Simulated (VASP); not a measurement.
Fe, 6 atoms in the cell. The cell holds a slab with vacuum, 6 atoms: a = 2.831 Å, b = 2.831 Å, c = 23.078 Å, α = 90.00°, β = 90.00°, γ = 90.00°. 

```yaml
Program: VASP 6.6.1
Task: single point
Functional: PBE
Potentials_or_basis: VASP PAW PBE potentials, release 64 (Fe)
Cutoff: 520 eV
k_mesh: 14 × 14 × 1
Occupations: fermi-dirac, width 0.1 eV
Spin: collinear spin, ferromagnetic start
Starting_moments: "[2.5, 2.5, 2.5, 2.5, 2.5, 2.5] μB"
Dipole_correction: yes
Further_INCAR_settings: ALGO = Normal; EDIFF = 1e-06; NBANDS = 37
```

Potentials or basis: VASP PAW PBE potentials, release 64 (Fe).

Launch:

```console
$ cat potpaw_PBE.64/Fe/POTCAR > POTCAR
$ mpirun -np 1 vasp_std > vasp.out
```

Hardware: 1 thread of Intel(R) Xeon(R) Platinum 8488C (Sapphire Rapids), on a shared host.

**Question.** How long does it take, and how much memory?

**Answer.** It took 15 min on 1 thread of Intel(R) Xeon(R) Platinum 8488C (Sapphire Rapids), on a shared host, peak memory 0.58 GiB. Counts: scf iterations 36, k points 36.
